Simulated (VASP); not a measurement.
**NiO (rocksalt type): single point with PBEsol**

The system is NiO (rocksalt type).

```xyz
2
Lattice="0.0000 2.1085 2.1085 2.1085 0.0000 2.1085 2.1085 2.1085 0.0000" Properties=species:S:1:pos:R:3 pbc="T T T"
Ni    0.0000    0.0000    0.0000
O     2.1085    2.1085    2.1085
```

- Program: VASP 6.6.1
- Task: single point
- Functional: PBEsol
- Potentials or basis: VASP PAW PBE potentials, release 64 (Ni, O)
- Cutoff: 520 eV
- k mesh: 16 × 16 × 16
- Occupations: fermi-dirac, width 0.03 eV
- Spin: collinear spin, ferromagnetic start
- Starting moments: [1.5, 0.0] μB

```json
{"Pressure": "-12.0 GPa", "Net moment": "1.55 μB per cell", "Site moments": "Ni +1.28; O +0.23 μB", "Valence electrons inside the program's atomic spheres": "Ni 8.96; O 4.92"}
```

Levels at points of the mesh, in eV from the Fermi level:
Spin up:
| k point | band 6 | band 7 | band 8 | band 9 | band 10 | band 11 | band 12 | band 13 |
| --- | --- | --- | --- | --- | --- | --- | --- | --- |
| (0.00, 0.00, 0.00) | -2.80 | -2.42 | -2.42 | -2.42 | 1.32 | 17.55 | 18.60 | 18.60 |
| (0.50, 0.00, 0.00) | -1.74 | -1.25 | 0.39 | 0.39 | 5.41 | 9.62 | 13.72 | 13.72 |
| (0.50, 0.50, 0.00) | -2.47 | -1.97 | -1.44 | -1.44 | 5.90 | 10.25 | 12.01 | 16.16 |
Spin down:
```csv
k point,band 5,band 6,band 7,band 8,band 9,band 10
"(0.00, 0.00, 0.00)",-1.63,-1.63,-1.63,-0.74,-0.74,1.62
"(0.50, 0.00, 0.00)",-0.78,-0.78,-0.43,1.99,1.99,5.57
"(0.50, 0.50, 0.00)",-2.59,-0.56,-0.56,-0.33,0.16,6.30
```

It took 71 s on 1 thread of Intel(R) Xeon(R) Platinum 8375C CPU @ 2.90GHz (Ice Lake) (shared host), peak memory 0.21 GiB.

Caveat: the cell stands under tension; the PAW data sets were made with another functional, which shifts forces and pressure a little; a cell with one magnetic atom can't hold antiferromagnetic order, which such compounds often take; semilocal functionals often make such compounds metallic where correlation or magnetic order opens a gap, which also shifts bond lengths. With open d or f shells a metallic result of PBEsol can be an artefact of self-interaction; +U or a hybrid may open a gap.
